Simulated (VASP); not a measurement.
# InSe2 (P4/nmm) in VASP: further runs

Runs on InSe2. Level: PBEsol. Tasks: single point.

Everything below comes from runs of VASP 6.6.1. Logs are shortened: lines on timing, memory, paths and dates and some standing lists are left out, and cuts for length are marked.

## (1) The cell of the first run

It takes space group P4/nmm (No. 129, tetragonal). Conventional cell: a = 4.143 Å, b = 4.143 Å, c = 8.417 Å, α = 90.00°, β = 90.00°, γ = 90.00°. In (site symmetry 4mm) has 9 Se at 2.85 to 3.23 Å within 3.7 Å. Se (site symmetry 4mm) has 5 In at 2.85 to 2.99 Å and 8 Se at 3.69 to 3.72 Å within 3.8 Å. Within 3.9 Å of Se (site symmetry -4m2) lie 8 Se at 2.93 to 3.72 Å and 4 In at 3.23 Å.

## (2) Single point, PBEsol (24.08 Å³/atom)

INCAR reads:

```
SYSTEM = InSe2
PREC = Accurate
ENCUT = 500
EDIFF = 1E-6
ISMEAR = 0
SIGMA = 0.15
LREAL = .False.
LASPH = .True.
NELM = 120
ALGO = Normal
ISIF = 2
LWAVE = .False.
LCHARG = .False.
GGA = PS
NBANDS = 34
GGA_COMPAT = .False.
```

KPOINTS reads:

```
regular mesh
0
Gamma
  12 12 6
  0 0 0
```

POSCAR reads:

```
InSe2
1.0
    4.1434546435      0.0000000000      0.0000000000
    0.0000000000      4.1434546435      0.0000000000
    0.0000000000      0.0000000000      8.4165994173
In Se
2 4
Direct
    0.0000000000      0.5000000000      0.7051305474
    0.5000000000      0.0000000000      0.2948694526
    0.0000000000      0.5000000000      0.3669976431
    0.5000000000      0.0000000000      0.6330023569
    0.0000000000      0.0000000000      0.0000000000
    0.5000000000      0.5000000000      0.0000000000
```

Potentials or basis: VASP PAW PBE potentials, release 64 (In_d, Se).

Started as:

```sh
> cat potpaw_PBE.64/In_d/POTCAR potpaw_PBE.64/Se/POTCAR > POTCAR
> mpirun -np 1 vasp_std > vasp.out
```

OUTCAR:

```text
SYSTEM = InSe2
   PREC = Accurate
   ENCUT = 500
   EDIFF = 1E-6
   ISMEAR = 0
   LREAL = .False.
   LASPH = .True.
   NELM = 120
   ISIF = 2
   GGA = PS

 ion  position               nearest neighbor table
   1  0.000  0.500  0.705-   3 2.85   4 2.99   4 2.99   4 2.99   4 2.99   5 3.23   6 3.23   6 3.23
                             5 3.23
   2  0.500  0.000  0.295-   4 2.85   3 2.99   3 2.99   3 2.99   3 2.99   6 3.23   6 3.23   5 3.23
                             5 3.23
   3  0.000  0.500  0.367-   1 2.85   2 2.99   2 2.99   2 2.99   2 2.99
   4  0.500  0.000  0.633-   2 2.85   1 2.99   1 2.99   1 2.99   1 2.99
   5  0.000  0.000  0.000-   1 3.23   2 3.23   1 3.23   2 3.23
   6  0.500  0.500  0.000-   1 3.23   2 3.23   2 3.23   1 3.23

  LATTYP: Found a simple tetragonal cell.
 ALAT       =     4.1434546435
 C/A-ratio  =     2.0313000000

  Lattice vectors:

 A1 = (   4.1434546435,   0.0000000000,   0.0000000000)
 A2 = (   0.0000000000,   4.1434546435,   0.0000000000)
 A3 = (   0.0000000000,   0.0000000000,   8.4165994173)

Analysis of symmetry for initial positions (statically):
=====================================================================
 Subroutine PRICEL returns:
 Original cell was already a primitive cell.

 Routine SETGRP: Setting up the symmetry group for a
 simple tetragonal supercell.

 Subroutine GETGRP returns: Found 16 space group operations
 (whereof  8 operations were pure point group operations)
 out of a pool of 16 trial point group operations.

The static configuration has the point symmetry D_2d.
 The point group associated with its full space group is D_4h.

Analysis of symmetry for dynamics (positions and initial velocities):
=====================================================================
 Subroutine PRICEL returns:
 Original cell was already a primitive cell.

 Routine SETGRP: Setting up the symmetry group for a
 simple tetragonal supercell.

 Subroutine GETGRP returns: Found 16 space group operations
 (whereof  8 operations were pure point group operations)
 out of a pool of 16 trial point group operations.

The dynamic configuration has the point symmetry D_2d.
 The point group associated with its full space group is D_4h.

 Subroutine INISYM returns: Found 16 space group operations
 (whereof  8 operations are pure point group operations),
 and found     1 'primitive' translations

----------------------------------------------------------------------------------------

                                     Primitive cell

  volume of cell :     144.4980

  direct lattice vectors                    reciprocal lattice vectors
     4.143454644  0.000000000  0.000000000     0.241344503  0.000000000  0.000000000
     0.000000000  4.143454644  0.000000000     0.000000000  0.241344503  0.000000000
     0.000000000  0.000000000  8.416599417     0.000000000  0.000000000  0.118812831

  length of vectors
     4.143454644  4.143454644  8.416599417     0.241344503  0.241344503  0.118812831

  position of ions in fractional coordinates (direct lattice)
     0.000000000  0.500000000  0.705130547
     0.500000000  0.000000000  0.294869453
     0.000000000  0.500000000  0.366997643
     0.500000000  0.000000000  0.633002357
     0.000000000  0.000000000  0.000000000
     0.500000000  0.500000000  0.000000000

  ion indices of the primitive-cell ions
   primitive index   ion index
                 1           1
                 2           2
                 3           3
                 4           4
                 5           5
                 6           6

----------------------------------------------------------------------------------------

 KPOINTS: regular mesh

Automatic generation of k-mesh.
 Grid dimensions read from file:
 generate k-points for:   12   12    6

 Generating k-lattice:

  Cartesian coordinates                     Fractional coordinates (reciprocal lattice)
     0.020112042  0.000000000  0.000000000     0.083333333  0.000000000  0.000000000
     0.000000000  0.020112042  0.000000000     0.000000000  0.083333333  0.000000000
     0.000000000  0.000000000  0.019802138     0.000000000  0.000000000  0.166666667

  Length of vectors
     0.020112042  0.020112042  0.019802138

  Shift w.r.t. Gamma in fractional coordinates (k-lattice)
     0.000000000  0.000000000  0.000000000

 Subroutine IBZKPT returns following result:
 ===========================================

 Found    112 irreducible k-points:

 Following reciprocal coordinates:
            Coordinates               Weight
  0.000000  0.000000  0.000000      1.000000
  0.083333  0.000000  0.000000      4.000000
  0.166667  0.000000  0.000000      4.000000
  0.250000  0.000000  0.000000      4.000000
  0.333333  0.000000  0.000000      4.000000
  0.416667  0.000000  0.000000      4.000000
[... 16 lines left out ...]
  0.333333  0.333333  0.000000      4.000000
  0.416667  0.333333  0.000000      8.000000
 [... further k-points ...]
   k-points           NKPTS =    112   k-points in BZ     NKDIM =    112   number of bands    NBANDS=     34
   number of dos      NEDOS =    301   number of ions     NIONS =      6
   total plane-waves  NPLWV =  57600
   dimension x,y,z NGX =    30 NGY =   30 NGZ =   64
   dimension x,y,z NGXF=    60 NGYF=   60 NGZF=  128
   ions per type =               2   4
   NGX,Y,Z   is equivalent  to a cutoff of  12.04, 12.04, 12.64 a.u.
   NGXF,Y,Z  is equivalent  to a cutoff of  24.07, 24.07, 25.28 a.u.
 SYSTEM =  InSe2
   PREC   = accura    normal or accurate (medium, high low for compatibility)
   ISTART =      0    job   : 0-new  1-cont  2-samecut
   ICHARG =      2    charge: 1-file 2-atom 10-const
   ISPIN  =      1    spin polarized calculation?
   LNONCOLLINEAR =      F non collinear calculations
   LSORBIT =      F    spin-orbit coupling
   LASPH  =      T    aspherical Exc in radial PAW
   ENCUT  =  500.0 eV  36.75 Ry    6.06 a.u.   7.55  7.55 15.35*2*pi/ulx,y,z
   NELM   =    120;   NELMIN=  2; NELMDL= -5     # of ELM steps
   EDIFF  = 0.1E-05   stopping-criterion for ELM
   LREAL  =      F    real-space projection
   EDIFFG = 0.1E-04   stopping-criterion for IOM
   NSW    =      0    number of steps for IOM
   IBRION =     -1    ionic relax: 0-MD 1-quasi-New 2-CG
   NFREE  =      0    steps in history (QN), initial steepest desc. (CG)
   ISIF   =      2    stress and relaxation
   ISYM   =      2    0-nonsym 1-usesym 2-fastsym
   POTIM  = 0.5000    time-step for ionic-motion
   TEBEG  =    0.0;   TEEND  =   0.0 temperature during run
   PSTRESS=    0.0 pullay stress
   NELECT =      50.0000    total number of electrons
   NUPDOWN=      -1.0000    fix difference up-down
   EMIN   =  10.00;   EMAX   =-10.00  energy-range for DOS
   EFERMI =   0.00;   METHOD = LEGACY
   ISMEAR =     0;   SIGMA  =   0.15  broadening in eV -4-tet -1-fermi 0-gaus
   EFERMI_NEDOS =   21; number of points for ismear=-14 and -15
   IALGO  =     38    algorithm
   IMIX   =      4    mixing-type and parameters
     AMIX     =   0.40;   BMIX     =  1.00
     AMIX_MAG =   1.60;   BMIX_MAG =  1.00
  volume/ion in A,a.u.               =      24.08       162.52
  Fermi-wavevector in a.u.,A,eV,Ry     =   1.149329  2.171916 17.972701  1.320956
  Thomas-Fermi vector in A             =   2.285999
   LORBIT       =      0    0 simple, 1 ext, 2 COOP (PROOUT), +10 PAW based schemes
   GGA     = PS    functional components
   LHFCALC =     F    Hartree Fock is set to
   AEXX    =    0.0000 exact exchange contribution
   IVDW    =     0    specifies the selected vdW correction
   LEPSILON=     F    determine dielectric tensor
   LRPA    =     F    only Hartree local field effects (RPA)
 non-spin polarized calculation
 Gauss-broadening in eV      SIGMA  =   0.15
  energy-cutoff  :      500.00
  volume of cell :      144.50
 maximum number of plane-waves:      3703
   NGX = 15   NGY = 15   NGZ = 31

 number of electron      49.9999994 magnetization

 Free energy of the ion-electron system (eV)
  ---------------------------------------------------
  ext. energy  EPLUGINS =         0.00000000
  ---------------------------------------------------
  free energy    TOTEN  =       -21.99477861 eV

  energy without entropy =      -21.95813730  energy(sigma->0) =      -21.97645795

 E-fermi :   4.7749     XC(G=0): -10.1409

 val. band max:        4.7709379970   @ k =   0.3333   0.2500   0.5000
 cond. band min:       4.7777948499   @ k =   0.4167   0.0833   0.1667
 fundamental gap:      0.0068568529
 Fermi energy:         4.7749318002

 k-point     1 :       0.0000    0.0000    0.0000
  band No.  band energies     occupation
      1      -9.6712      2.00000
      2      -9.5659      2.00000
      3      -9.4163      2.00000
      4      -9.4042      2.00000
      5      -9.3768      2.00000
      6      -9.3768      2.00000
[... 26 lines left out ...]
     33      10.7079      0.00000
     34      11.9516      0.00000

 k-point     2 :       0.0833    0.0000    0.0000
  band No.  band energies     occupation
      1      -9.6426      2.00000
      2      -9.5605      2.00000
      3      -9.4137      2.00000
      4      -9.4019      2.00000
      5      -9.3788      2.00000
      6      -9.3779      2.00000
[... 26 lines left out ...]
     33      11.1601      0.00000
     34      11.5283      0.00000

 k-point     3 :       0.1667    0.0000    0.0000
  band No.  band energies     occupation
      1      -9.5737      2.00000
      2      -9.5456      2.00000
      3      -9.4067      2.00000
      4      -9.3966      2.00000
      5      -9.3845      2.00000
      6      -9.3827      2.00000
[... 26 lines left out ...]
     33      11.0946      0.00000
     34      11.3384      0.00000
[... 704 lines left out ...]
 k-point    23 :       0.3333    0.3333    0.0000
  band No.  band energies     occupation
      1      -9.5636      2.00000
      2      -9.5440      2.00000
      3      -9.4438      2.00000
      4      -9.4235      2.00000
      5      -9.3975      2.00000
      6      -9.3968      2.00000
[... 26 lines left out ...]
     33      10.0877      0.00000
     34      11.5718      0.00000

 k-point    24 :       0.4167    0.3333    0.0000
  band No.  band energies     occupation
      1      -9.5788      2.00000
      2      -9.5698      2.00000
      3      -9.4415      2.00000
      4      -9.4314      2.00000
      5      -9.3945      2.00000
      6      -9.3940      2.00000
[... 26 lines left out ...]
     33      10.4308      0.00000
     34      11.4752      0.00000

 [... further k-points ...]
[... 5 lines left out ...]
  --------------------------------------------------------------------------------------
  -------------------------------------------------------------------------------------
  Total       -6.9793889     -6.9793889     -0.1758324      0.0000000      0.0000000      0.0000000
  in kB      -77.3866680    -77.3866680     -1.9496093      0.0000000      0.0000000      0.0000000
  external PRESSURE =     -52.2409818 kB  Pullay stress =       0.0000000 kB

 VOLUME and BASIS-vectors are now :
 -----------------------------------------------------------------------------
  energy-cutoff  :      500.00
  volume of cell :      144.50
      direct lattice vectors                 reciprocal lattice vectors
     4.143454644  0.000000000  0.000000000     0.241344503  0.000000000  0.000000000
     0.000000000  4.143454644  0.000000000     0.000000000  0.241344503  0.000000000
     0.000000000  0.000000000  8.416599417     0.000000000  0.000000000  0.118812831

 POSITION                                       TOTAL-FORCE (eV/Angst)
 -----------------------------------------------------------------------------------
      0.00000      2.07173      5.93480        -0.000000     -0.000000     -0.454650
      2.07173      0.00000      2.48180         0.000000     -0.000000      0.454650
      0.00000      2.07173      3.08887         0.000000      0.000000     -0.023067
      2.07173      0.00000      5.32773         0.000000     -0.000000      0.023067
      0.00000      0.00000      0.00000         0.000000      0.000000      0.000000
      2.07173      2.07173      0.00000         0.000000      0.000000      0.000000
 -----------------------------------------------------------------------------------
    total drift:                                0.000000      0.000000     -0.000000

  FREE ENERGIE OF THE ION-ELECTRON SYSTEM (eV)
  ---------------------------------------------------
  free  energy   TOTEN  =       -21.9947786104 eV

  energy  without entropy=      -21.9581372995  energy(sigma->0) =      -21.97645795
```

Run time: 8.1 min. Hardware: 1 thread of Oxide Virtual Turin-like, shared host; peak memory 0.48 GiB.

What came out:

```
Free energy            : -21.9948 eV
Pressure               : -5.2 GPa
Largest force          : 0.455 eV/Å
Band gap on the k mesh : zero (bands 25 and 26 overlap by 1.95 eV)
```

Forces on the atoms (eV/Å):
```
In   0.000  0.000 -0.455
In   0.000  0.000  0.455
Se   0.000  0.000 -0.023
Se   0.000  0.000  0.023
Se   0.000  0.000  0.000
Se   0.000  0.000  0.000
```

Levels at points of the mesh, in eV from the Fermi level:
```csv
k point,band 21,band 22,band 23,band 24,band 25,band 26,band 27,band 28,band 29,band 30
"(0.00, 0.00, 0.00)",-2.15,-1.92,-1.16,-1.16,-0.31,0.66,1.85,1.85,4.30,4.57
"(0.50, 0.00, 0.00)",-1.89,-1.89,-0.84,-0.84,-0.83,-0.83,1.72,1.72,3.23,3.23
"(0.50, 0.50, 0.00)",-3.62,-3.62,-0.65,-0.65,-0.08,-0.08,3.10,3.10,3.54,3.54
"(0.00, 0.00, 0.50)",-2.41,-0.93,-0.93,-0.32,0.63,0.99,1.86,1.86,3.35,3.55
"(0.50, 0.00, 0.50)",-1.85,-1.85,-0.92,-0.92,-0.02,-0.02,1.24,1.24,3.55,3.55
"(0.50, 0.50, 0.50)",-2.66,-2.66,-1.44,-1.44,-1.18,-1.18,3.10,3.10,5.26,5.26
```

Caveat: the stress differs along the axes, from -8 to -0 GPa; the PAW data sets were made with another functional, which shifts forces and pressure a little; spin-orbit coupling is left out, which moves the levels of the heavy elements.

(Part 1 of 2 ends here.)

The gap in the log of VASP goes by the Fermi energy; the results here count the filled bands.